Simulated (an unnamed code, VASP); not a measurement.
# Ga2O3: VASP beside the unnamed code

The input POSCAR:

```
Ga2O3
1.0
    2.5171843899      1.4532970851      4.5254452807
   -2.5171843899      1.4532970851      4.5254452807
    0.0000000000     -2.9065941703      4.5254452807
Ga O
4 6
Direct
    0.8554263242      0.8554263242      0.8554263242
    0.6445736758      0.6445736758      0.6445736758
    0.1445736758      0.1445736758      0.1445736758
    0.3554263242      0.3554263242      0.3554263242
    0.7500000000      0.4463665328      0.0536334672
    0.4463665328      0.0536334672      0.7500000000
    0.0536334672      0.7500000000      0.4463665328
    0.2500000000      0.5536334672      0.9463665328
    0.9463665328      0.2500000000      0.5536334672
    0.5536334672      0.9463665328      0.2500000000
```

Contents of INCAR.step1:

```
PREC = Accurate
ENCUT = 520
ISMEAR = 0
SIGMA = 0.01
LREAL = False
LASPH = True
NELM = 80
NBANDS = 55
GGA = PE
ALGO = Normal
EDIFF = 1E-4
LWAVE = True
LCHARG = False
```

The input INCAR.step2:

```
PREC = Accurate
ENCUT = 520
EDIFF = 1E-6
ISMEAR = 0
SIGMA = 0.01
LREAL = False
LASPH = True
NELM = 80
ALGO = Normal
ISIF = 2
LWAVE = False
LCHARG = True
METAGGA = R2SCAN
LMIXTAU = True
LELF = True
LVHAR = True
NBANDS = 55
ISTART = 1
```

File KPOINTS:

```
Automatic mesh
0
Gamma
  6 6 6
```

Input for the unnamed code:

```yaml
crystal:
  lattice:
    - [2.5171843899, 1.4532970851, 4.5254452807]
    - [-2.5171843899, 1.4532970851, 4.5254452807]
    - [0.0, -2.9065941703, 4.5254452807]
  atoms:
    - { symbol: Ga, position: [0.8554263242, 0.8554263242, 0.8554263242] }
    - { symbol: Ga, position: [0.6445736758, 0.6445736758, 0.6445736758] }
    - { symbol: Ga, position: [0.1445736758, 0.1445736758, 0.1445736758] }
    - { symbol: Ga, position: [0.3554263242, 0.3554263242, 0.3554263242] }
    - { symbol: O, position: [0.75, 0.4463665328, 0.0536334672] }
    - { symbol: O, position: [0.4463665328, 0.0536334672, 0.75] }
    - { symbol: O, position: [0.0536334672, 0.75, 0.4463665328] }
    - { symbol: O, position: [0.25, 0.5536334672, 0.9463665328] }
    - { symbol: O, position: [0.9463665328, 0.25, 0.5536334672] }
    - { symbol: O, position: [0.5536334672, 0.9463665328, 0.25] }
kpoints:
  mp_grid: { grid: [6, 6, 6] }
  band_path:
    path:
      - [0.0, 0.0, 0.0]
      - [0.5, 0.5, 0.5]
      - [0.7645798177, 0.2354201823, 0.5]
      - [0.5, -0.2354201823, 0.2354201823]
      - [0.5, 0.0, 0.0]
      - [0.3677100911, -0.3677100911, 0.0]
      - [0.6322899089, 0.0, 0.3677100911]
      - [0.5, 0.0, 0.5]
      - [0.0, 0.166667, -0.166667]
    npoints: 1
hamiltonian:
  xc: r2scan
scf:
  occupations: { method: fixed }
  n_extra_bands: 6
output:
  forces: true
  stress: true
  eigenvalues: true
```

Change from the starting cell: hydrostatic strain +1.0%.

Alike in both runs: task single point; functional r2SCAN; k mesh 6 × 6 × 6; no spin polarisation.

|  | VASP | unnamed code |
| --- | --- | --- |
| version | VASP 6.6.1 | unnamed code |
| potentials or method | VASP PAW PBE potentials, release 64 (Ga_d, O) | plane waves, PAW |
| plane-wave cutoff (eV) | 520 | 500 |
| occupations | gaussian, width 0.01 eV | fixed |
| valence electrons in the cell | 88 | 88 |

VASP gave:

| Quantity | Value |
| --- | --- |
| gap on the k mesh at the Fermi level (eV) | 3.21 |
| pressure (GPa) | -4.9 |
| traceless stress, the component that is largest in VASP (GPa) | 0.13 |
| rms of the force components (eV/Å) | 0.022 |

Q: Estimate the unnamed code's values.

A: gap on the k mesh at the Fermi level (eV): 3.22; pressure (GPa): -6.6; traceless stress, the component that is largest in VASP (GPa): 0.52; rms of the force components (eV/Å): 0.002.

VASP's potentials were made for PBE, not for r2SCAN. Atom by atom the forces differ by 0.021 eV/Å (rms over components).

Run times:

- unnamed code: 9.7 s of wall time on 2 threads of an AMD EPYC 7R13 (Zen 3), started by `dft run input.yaml --threads 2 --pin off --max-ram 29491MiB --backend cpu --events-out ev --progress --plain --runs-dir out`.

Each run was timed once on a shared host, so it is rough. A run may also have computed things that aren't shown. The unnamed code was a development build. These times show the scale of the cost.
